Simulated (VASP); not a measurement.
# BeSiSb2 (P-4m2) in VASP: notebook

Aim: see how the results for BeSiSb2 move with the level of theory and the settings. Levels: PBE, r2SCAN. Tasks: single point.

All numbers are computed with VASP 6.6.1; they aren't measurements. Logs are shortened: lines on timing, memory, paths and dates and some standing lists are left out, and cuts for length are marked.

### Step 1. The cell of the first run

It takes space group P-4m2 (No. 115, tetragonal). The conventional cell has a = 4.122 Å, b = 4.122 Å, c = 5.779 Å, α = 90.00°, β = 90.00°, γ = 90.00°. Within 3.2 Å of Be (site symmetry -4m2) lie 4 Sb at 2.44 Å. Sb (site symmetry 2mm) has 2 Be at 2.44 Å and 2 Si at 2.60 Å within 3.2 Å. Within 3.4 Å of Si (site symmetry -4m2) lie 4 Sb at 2.60 Å.

### Step 2. Single point, PBE

Input file INCAR:

```
ALGO = Normal
EDIFF = 1E-6
ENCUT = 600
GGA = PE
GGA_COMPAT = False
ISIF = 2
ISMEAR = 1
LASPH = True
LCHARG = False
LREAL = False
LWAVE = False
NBANDS = 16
NELM = 120
PREC = Accurate
SIGMA = 0.2
```

Input file KPOINTS:

```
k-points
0
Gamma
  4 4 4
```

Input file POSCAR:

```
BeSiSb2
1.0
    4.1218505787      0.0000000000      0.0000000000
    0.0000000000      4.1218505787      0.0000000000
    0.0000000000      0.0000000000      5.7792125658
Be Sb Si
1 2 1
Direct
    0.0000000000      0.0000000000      0.0000000000
    0.0000000000      0.5000000000      0.2262088290
    0.5000000000      0.0000000000      0.7737911710
    0.5000000000      0.5000000000      0.5000000000
```

Potentials or basis: VASP PAW PBE potentials, release 64 (Be, Sb, Si).

Command:

```sh
$ cat potpaw_PBE.64/Be/POTCAR potpaw_PBE.64/Sb/POTCAR potpaw_PBE.64/Si/POTCAR > POTCAR
$ mpirun -np 1 vasp_std > vasp.out
```

OUTCAR:

```text
EDIFF = 1E-6
   ENCUT = 600
   GGA = PE
   ISIF = 2
   ISMEAR = 1
   LASPH = True
   LREAL = False
   NELM = 120
   PREC = Accurate

 ion  position               nearest neighbor table
   1  0.000  0.000  0.000-   2 2.44   3 2.44   2 2.44   3 2.44
   2  0.000  0.500  0.226-   1 2.44   1 2.44   4 2.60   4 2.60
   3  0.500  0.000  0.774-   1 2.44   1 2.44   4 2.60   4 2.60
   4  0.500  0.500  0.500-   2 2.60   3 2.60   3 2.60   2 2.60

  LATTYP: Found a simple tetragonal cell.
 ALAT       =     4.1218505787
 C/A-ratio  =     1.4020917196

  Lattice vectors:

 A1 = (   4.1218505787,   0.0000000000,   0.0000000000)
 A2 = (   0.0000000000,   4.1218505787,   0.0000000000)
 A3 = (   0.0000000000,   0.0000000000,   5.7792125658)

Analysis of symmetry for initial positions (statically):
=====================================================================
 Subroutine PRICEL returns:
 Original cell was already a primitive cell.

 Routine SETGRP: Setting up the symmetry group for a
 simple tetragonal supercell.

 Subroutine GETGRP returns: Found  8 space group operations
 (whereof  8 operations were pure point group operations)
 out of a pool of 16 trial point group operations.

The static configuration has the point symmetry D_2d.

Analysis of symmetry for dynamics (positions and initial velocities):
=====================================================================
 Subroutine PRICEL returns:
 Original cell was already a primitive cell.

 Routine SETGRP: Setting up the symmetry group for a
 simple tetragonal supercell.

 Subroutine GETGRP returns: Found  8 space group operations
 (whereof  8 operations were pure point group operations)
 out of a pool of 16 trial point group operations.

The dynamic configuration has the point symmetry D_2d.

 Subroutine INISYM returns: Found  8 space group operations
 (whereof  8 operations are pure point group operations),
 and found     1 'primitive' translations

----------------------------------------------------------------------------------------

                                     Primitive cell

  volume of cell :      98.1868

  direct lattice vectors                    reciprocal lattice vectors
     4.121850579  0.000000000  0.000000000     0.242609474  0.000000000  0.000000000
     0.000000000  4.121850579  0.000000000     0.000000000  0.242609474  0.000000000
     0.000000000  0.000000000  5.779212566     0.000000000  0.000000000  0.173033954

  length of vectors
     4.121850579  4.121850579  5.779212566     0.242609474  0.242609474  0.173033954

  position of ions in fractional coordinates (direct lattice)
     0.000000000  0.000000000  0.000000000
     0.000000000  0.500000000  0.226208829
     0.500000000  0.000000000  0.773791171
     0.500000000  0.500000000  0.500000000

  ion indices of the primitive-cell ions
   primitive index   ion index
                 1           1
                 2           2
                 3           3
                 4           4

----------------------------------------------------------------------------------------

 KPOINTS: k-points

Automatic generation of k-mesh.
 Grid dimensions read from file:
 generate k-points for:    4    4    4

 Generating k-lattice:

  Cartesian coordinates                     Fractional coordinates (reciprocal lattice)
     0.060652368  0.000000000  0.000000000     0.250000000  0.000000000  0.000000000
     0.000000000  0.060652368  0.000000000     0.000000000  0.250000000  0.000000000
     0.000000000  0.000000000  0.043258488     0.000000000  0.000000000  0.250000000

  Length of vectors
     0.060652368  0.060652368  0.043258488

  Shift w.r.t. Gamma in fractional coordinates (k-lattice)
     0.000000000  0.000000000  0.000000000

 Subroutine IBZKPT returns following result:
 ===========================================

 Found     18 irreducible k-points:

 Following reciprocal coordinates:
            Coordinates               Weight
  0.000000  0.000000  0.000000      1.000000
  0.250000  0.000000  0.000000      4.000000
  0.500000  0.000000  0.000000      2.000000
  0.250000  0.250000  0.000000      4.000000
  0.500000  0.250000  0.000000      4.000000
  0.500000  0.500000  0.000000      1.000000
[... 10 lines left out ...]
  0.500000  0.250000  0.500000      4.000000
  0.500000  0.500000  0.500000      1.000000
   k-points           NKPTS =     18   k-points in BZ     NKDIM =     18   number of bands    NBANDS=     16
   number of dos      NEDOS =    301   number of ions     NIONS =      4
   total plane-waves  NPLWV =  62208
   dimension x,y,z NGX =    36 NGY =   36 NGZ =   48
   dimension x,y,z NGXF=    72 NGYF=   72 NGZF=   96
   ions per type =               1   2   1
   NGX,Y,Z   is equivalent  to a cutoff of  14.52, 14.52, 13.81 a.u.
   NGXF,Y,Z  is equivalent  to a cutoff of  29.04, 29.04, 27.62 a.u.
 SYSTEM =  unknown system
   PREC   = accura    normal or accurate (medium, high low for compatibility)
   ISTART =      0    job   : 0-new  1-cont  2-samecut
   ICHARG =      2    charge: 1-file 2-atom 10-const
   ISPIN  =      1    spin polarized calculation?
   LNONCOLLINEAR =      F non collinear calculations
   LSORBIT =      F    spin-orbit coupling
   LASPH  =      T    aspherical Exc in radial PAW
   ENCUT  =  600.0 eV  44.10 Ry    6.64 a.u.   8.23  8.23 11.54*2*pi/ulx,y,z
   NELM   =    120;   NELMIN=  2; NELMDL= -5     # of ELM steps
   EDIFF  = 0.1E-05   stopping-criterion for ELM
   LREAL  =      F    real-space projection
   EDIFFG = 0.1E-04   stopping-criterion for IOM
   NSW    =      0    number of steps for IOM
   IBRION =     -1    ionic relax: 0-MD 1-quasi-New 2-CG
   NFREE  =      0    steps in history (QN), initial steepest desc. (CG)
   ISIF   =      2    stress and relaxation
   ISYM   =      2    0-nonsym 1-usesym 2-fastsym
   POTIM  = 0.5000    time-step for ionic-motion
   TEBEG  =    0.0;   TEEND  =   0.0 temperature during run
   PSTRESS=    0.0 pullay stress
   NELECT =      16.0000    total number of electrons
   NUPDOWN=      -1.0000    fix difference up-down
   EMIN   =  10.00;   EMAX   =-10.00  energy-range for DOS
   EFERMI =   0.00;   METHOD = LEGACY
   ISMEAR =     1;   SIGMA  =   0.20  broadening in eV -4-tet -1-fermi 0-gaus
   EFERMI_NEDOS =   21; number of points for ismear=-14 and -15
   IALGO  =     38    algorithm
   IMIX   =      4    mixing-type and parameters
     AMIX     =   0.40;   BMIX     =  1.00
     AMIX_MAG =   1.60;   BMIX_MAG =  1.00
  volume/ion in A,a.u.               =      24.55       165.65
  Fermi-wavevector in a.u.,A,eV,Ry     =   0.894191  1.689777 10.878920  0.799578
  Thomas-Fermi vector in A             =   2.016365
   LORBIT       =      0    0 simple, 1 ext, 2 COOP (PROOUT), +10 PAW based schemes
   GGA     = PE    functional components
   LHFCALC =     F    Hartree Fock is set to
   AEXX    =    0.0000 exact exchange contribution
   IVDW    =     0    specifies the selected vdW correction
   LEPSILON=     F    determine dielectric tensor
   LRPA    =     F    only Hartree local field effects (RPA)
 non-spin polarized calculation
 Methfessel and Paxton  Order N= 1 SIGMA  =   0.20
  energy-cutoff  :      600.00
  volume of cell :       98.19
 maximum number of plane-waves:      3308
 NGX is ok and might be reduce to    36

 number of electron      16.0000000 magnetization

 Free energy of the ion-electron system (eV)
  ---------------------------------------------------
  ext. energy  EPLUGINS =         0.00000000
  ---------------------------------------------------
  free energy    TOTEN  =       -16.99828748 eV

  energy without entropy =      -16.99723544  energy(sigma->0) =      -16.99793680

 E-fermi :   5.7058     XC(G=0):  -9.0545

 val. band max:        5.6400408748   @ k =   0.5000   0.5000   0.0000
 cond. band min:       5.7260771229   @ k =   0.0000   0.0000   0.0000
 fundamental gap:      0.0860362481
 Fermi energy:         5.7057501628

 k-point     1 :       0.0000    0.0000    0.0000
  band No.  band energies     occupation
      1      -6.2322      2.00000
      2      -3.4436      2.00000
      3      -1.0028      2.00000
      4       2.7169      2.00000
      5       2.7169      2.00000
      6       5.4757      2.06902
[... 8 lines left out ...]
     15      12.3176      0.00000
     16      13.9026      0.00000

 k-point     2 :       0.2500    0.0000    0.0000
  band No.  band energies     occupation
      1      -5.8025      2.00000
      2      -3.5003      2.00000
      3      -0.9012      2.00000
      4       1.5163      2.00000
      5       3.0951      2.00000
      6       3.2629      2.00000
[... 8 lines left out ...]
     15      12.3220      0.00000
     16      12.9053      0.00000

 k-point     3 :       0.5000    0.0000    0.0000
  band No.  band energies     occupation
      1      -4.9871      2.00000
      2      -4.0974      2.00000
      3      -0.6994      2.00000
      4       1.6548      2.00000
      5       1.7767      2.00000
      6       2.4308      2.00000
[... 8 lines left out ...]
     15      11.0638      0.00000
     16      12.2627      0.00000

 k-point     4 :       0.2500    0.2500    0.0000
  band No.  band energies     occupation
      1      -5.3654      2.00000
      2      -3.4088      2.00000
      3      -1.0677      2.00000
      4       1.7847      2.00000
      5       1.9941      2.00000
      6       2.7012      2.00000
[... 8 lines left out ...]
     15      11.4165      0.00000
     16      11.5020      0.00000
[... 210 lines left out ...]
 k-point    16 :       0.2500    0.2500    0.5000
  band No.  band energies     occupation
      1      -4.8944      2.00000
      2      -4.2177      2.00000
      3      -0.6289      2.00000
      4       1.2412      2.00000
      5       2.0936      2.00000
      6       2.2927      2.00000
[... 8 lines left out ...]
     15      11.1374      0.00000
     16      11.7885      0.00000

 k-point    17 :       0.5000    0.2500    0.5000
  band No.  band energies     occupation
      1      -4.3353      2.00000
      2      -3.7296      2.00000
      3      -1.7471      2.00000
      4       0.6286      2.00000
      5       1.7266      2.00000
      6       3.0956      2.00000
[... 8 lines left out ...]
     15      12.2773      0.00000
     16      12.6266      0.00000

 k-point    18 :       0.5000    0.5000    0.5000
  band No.  band energies     occupation
      1      -3.4231      2.00000
      2      -3.4231      2.00000
      3      -2.4264      2.00000
      4       1.1970      2.00000
      5       1.2734      2.00000
      6       2.1351      2.00000
[... 8 lines left out ...]
     15      10.8998      0.00000
     16      12.1754      0.00000

------------------------ aborting loop because EDIFF is reached ----------------------------------------

  FORCE on cell =-STRESS in cart. coord.  units (eV):
  Direction    XX          YY          ZZ          XY          YZ          ZX
  --------------------------------------------------------------------------------------
  -------------------------------------------------------------------------------------
  Total        0.9272646      0.9272646      0.6364393      0.0000000      0.0000000     -0.0000000
  in kB       15.1307732     15.1307732     10.3851895      0.0000000      0.0000000     -0.0000000
  external PRESSURE =      13.5489120 kB  Pullay stress =       0.0000000 kB

 VOLUME and BASIS-vectors are now :
 -----------------------------------------------------------------------------
  energy-cutoff  :      600.00
  volume of cell :       98.19
      direct lattice vectors                 reciprocal lattice vectors
     4.121850579  0.000000000  0.000000000     0.242609474  0.000000000  0.000000000
     0.000000000  4.121850579  0.000000000     0.000000000  0.242609474  0.000000000
     0.000000000  0.000000000  5.779212566     0.000000000  0.000000000  0.173033954

 POSITION                                       TOTAL-FORCE (eV/Angst)
 -----------------------------------------------------------------------------------
      0.00000      0.00000      0.00000         0.000000     -0.000000      0.000000
      0.00000      2.06093      1.30731         0.000000      0.000000     -0.240546
      2.06093      0.00000      4.47190        -0.000000     -0.000000      0.240546
      2.06093      2.06093      2.88961         0.000000     -0.000000      0.000000
 -----------------------------------------------------------------------------------
    total drift:                               -0.000000      0.000000      0.000000

  FREE ENERGIE OF THE ION-ELECTRON SYSTEM (eV)
  ---------------------------------------------------
  free  energy   TOTEN  =       -16.9982874839 eV

  energy  without entropy=      -16.9972354448  energy(sigma->0) =      -16.99793680
```

It took 49 s on 1 thread of Intel Xeon (Emerald Rapids), shared host; peak memory 0.26 GiB.

Results:

| Quantity | Value |
| --- | --- |
| Free energy | -16.9983 eV |
| Pressure | 1.4 GPa |
| Largest force | 0.241 eV/Å |
| Band gap on the k mesh | zero (bands 8 and 9 overlap by 0.09 eV) |

Forces in eV/Å, atoms in the order of the input:
```
Be   0.000  0.000  0.000
Sb   0.000  0.000 -0.241
Sb   0.000  0.000  0.241
Si   0.000  0.000  0.000
```

Stress tensor (GPa, compression positive):
```
1.51 0.00 0.00
0.00 1.51 0.00
0.00 0.00 1.04
```

Levels at points of the mesh, in eV from the Fermi level:
```
           k point  band 4  band 5  band 6  band 7  band 8  band 9  band 10  band 11  band 12  band 13
(0.00, 0.00, 0.00)   -2.99   -2.99   -0.23    0.02    0.02    0.35     1.03     2.35     2.35     2.68
(0.50, 0.00, 0.00)   -4.05   -3.93   -3.27   -1.96   -0.92    1.49     3.34     3.62     4.30     4.67
(0.50, 0.50, 0.00)   -4.85   -3.57   -2.89   -2.89   -2.01   -0.07     0.92     0.92     2.31     8.00
(0.00, 0.00, 0.50)   -2.98   -2.32   -2.32   -1.59   -1.59    0.87     1.17     3.19     3.76     4.80
(0.50, 0.00, 0.50)   -5.49   -1.87   -1.67   -0.86   -0.83    0.10     2.45     2.81     3.18     3.86
(0.50, 0.50, 0.50)   -4.51   -4.43   -3.57   -3.57   -3.04    3.31     3.68     3.68     3.80     4.81
```

Caveat: the k points lie up to 0.38 Å⁻¹ apart; semilocal functionals underestimate gaps, and a narrow one can read as zero; spin-orbit coupling is left out, which moves the levels of the heavy elements.

### Step 3. Single point, r2SCAN

POSCAR is that of step 2.

Input file INCAR.step1:

```
SYSTEM = BeSiSb2
  PREC = Accurate
  ENCUT = 660
  ISMEAR = -1
  SIGMA = 0.02
  LREAL = .FALSE.
  LASPH = .TRUE.
  NELM = 120
  NBANDS = 16
  GGA = PE
  ALGO = Normal
  EDIFF = 1E-5
  LWAVE = .TRUE.
  LCHARG = .FALSE.
  GGA_COMPAT = .FALSE.
```

Input file INCAR.step2:

```
SYSTEM = BeSiSb2
  PREC = Accurate
  ENCUT = 660
  EDIFF = 1E-6
  ISMEAR = -1
  SIGMA = 0.02
  LREAL = .FALSE.
  LASPH = .TRUE.
  NELM = 120
  ALGO = Normal
  ISIF = 2
  LWAVE = .FALSE.
  LCHARG = .FALSE.
  METAGGA = R2SCAN
  LMIXTAU = .TRUE.
  NBANDS = 16
  ISTART = 1
  GGA_COMPAT = .FALSE.
```

Input file KPOINTS:

```
Automatic mesh
0
G
  4 4 4
  0 0 0
```

Potentials or basis: VASP PAW PBE potentials, release 64 (Be, Sb, Si).

Command:

```sh
$ cat potpaw_PBE.64/Be/POTCAR potpaw_PBE.64/Sb/POTCAR potpaw_PBE.64/Si/POTCAR > POTCAR
$ cp INCAR.step1 INCAR
$ mpirun -np 1 vasp_std > vasp.out
$ cp INCAR.step2 INCAR
$ mpirun -np 1 vasp_std > vasp.out
```

Wall time 2.1 min (1 thread of Intel Xeon 8481C, shared host); peak memory 0.27 GiB.

The run converged. Its results:

```yaml
Free_energy: -64.2289 eV
Pressure: 0.4 GPa
Largest_force: 0.029 eV/Å
Band_gap_on_the_k_mesh: 0.07 eV (least direct gap 0.57 eV)
```

Forces on the atoms (eV/Å):
```
Be   0.000  0.000  0.000
Sb   0.000  0.000 -0.029
Sb   0.000  0.000  0.029
Si   0.000  0.000  0.000
```

Stress tensor (GPa, compression positive):
```
 0.64  0.00  0.00
 0.00  0.64  0.00
 0.00  0.00 -0.05
```

Levels at points of the mesh, in eV from the valence-band top:
```
           k point  band 4  band 5  band 6  band 7  band 8  band 9  band 10  band 11  band 12  band 13
(0.00, 0.00, 0.00)   -3.18   -3.18   -0.24    0.00    0.00    0.57     1.20     2.51     2.51     2.92
(0.50, 0.00, 0.00)   -4.27   -4.12   -3.44   -2.10   -0.99    1.71     3.63     3.84     4.65     5.11
(0.50, 0.50, 0.00)   -5.14   -3.79   -3.07   -3.07   -2.13    0.07     1.12     1.12     2.53     8.54
(0.00, 0.00, 0.50)   -3.14   -2.48   -2.48   -1.70   -1.70    1.03     1.35     3.54     4.09     5.12
(0.50, 0.00, 0.50)   -5.79   -2.01   -1.79   -0.92   -0.89    0.33     2.75     2.98     3.40     4.15
(0.50, 0.50, 0.50)   -4.74   -4.72   -3.75   -3.75   -3.19    3.59     3.98     3.98     4.08     5.22
```

Caveat: semilocal functionals underestimate gaps, and a narrow one can read as zero; the PAW data sets were made with another functional, which shifts forces and pressure a little; spin-orbit coupling is left out, which moves the levels of the heavy elements. A k mesh can miss the band edges.

### Step 4. Single point, PBE

Input file INCAR:

```
PREC = Accurate ; ENCUT = 600
EDIFF = 1E-6 ; ISMEAR = -1
SIGMA = 0.02 ; LREAL = False
LASPH = True ; NELM = 120
ALGO = Normal ; ISIF = 2
LWAVE = False ; LCHARG = False
GGA = PE ; NBANDS = 16
GGA_COMPAT = False
```

Input file KPOINTS:

```
Automatic mesh
0
Gamma
  4 4 4
```

POSCAR is that of step 3.

Command:

```sh
$ cat potpaw_PBE.64/Be/POTCAR potpaw_PBE.64/Sb/POTCAR potpaw_PBE.64/Si/POTCAR > POTCAR
$ mpirun -np 1 vasp_std > vasp.out
```

It took 17 s on 1 thread of Intel Xeon (Emerald Rapids), shared host; peak memory 0.26 GiB.

It converged, with:

```yaml
Free_energy: -16.9978 eV
Pressure: 1.3 GPa
Largest_force: 0.254 eV/Å
Band_gap_on_the_k_mesh: zero (bands 8 and 9 overlap by 0.08 eV)
```

Forces in eV/Å, atoms in the order of the input:
```
Be   0.000  0.000  0.000
Sb   0.000  0.000 -0.254
Sb   0.000  0.000  0.254
Si   0.000  0.000  0.000
```

Stress tensor (GPa, compression positive):
```
1.45 0.00 0.00
0.00 1.45 0.00
0.00 0.00 1.04
```

Levels at points of the mesh, in eV from the Fermi level:
| k point | band 6 | band 7 | band 8 | band 9 | band 10 | band 11 |
| --- | --- | --- | --- | --- | --- | --- |
| (0.00, 0.00, 0.00) | -0.25 | 0.00 | 0.00 | 0.33 | 1.01 | 2.33 |
| (0.50, 0.00, 0.00) | -3.29 | -1.98 | -0.94 | 1.47 | 3.32 | 3.60 |
| (0.50, 0.50, 0.00) | -2.91 | -2.91 | -2.03 | -0.08 | 0.91 | 0.91 |
| (0.00, 0.00, 0.50) | -2.34 | -1.61 | -1.61 | 0.85 | 1.15 | 3.17 |
| (0.50, 0.00, 0.50) | -1.69 | -0.88 | -0.85 | 0.08 | 2.43 | 2.79 |
| (0.50, 0.50, 0.50) | -3.59 | -3.59 | -3.06 | 3.29 | 3.66 | 3.66 |

Caveat: the k points lie up to 0.38 Å⁻¹ apart; semilocal functionals underestimate gaps, and a narrow one can read as zero; spin-orbit coupling is left out, which moves the levels of the heavy elements.

### Step 5. Summary

| level | cutoff (eV) | smearing | gap on the mesh (eV) | pressure (GPa) | largest force (eV/Å) |
| --- | --- | --- | --- | --- | --- |
| PBE | 600 | methfessel-paxton 0.2 eV | none | 1.4 | 0.24 |
| r2SCAN | 660 | fermi-dirac 0.02 eV | 0.07 | 0.4 | 0.03 |
| PBE | 600 | fermi-dirac 0.02 eV | none | 1.3 | 0.25 |

Alike in all rows: task single point; potentials or basis VASP PAW PBE potentials, release 64 (Be, Sb, Si); no spin polarisation; cell as given; k mesh 4 × 4 × 4.

Caveats: some runs use coarse meshes; semilocal functionals underestimate gaps, and a narrow one can read as zero; spin-orbit coupling is left out, which moves the levels of the heavy elements; the PAW data sets were made with another functional, which shifts forces and pressure a little (at least some runs).

Total energies depend on the potentials used, so only differences within one code and one set of settings carry meaning.

The gap in the log of VASP goes by the Fermi energy; the results here count the filled bands.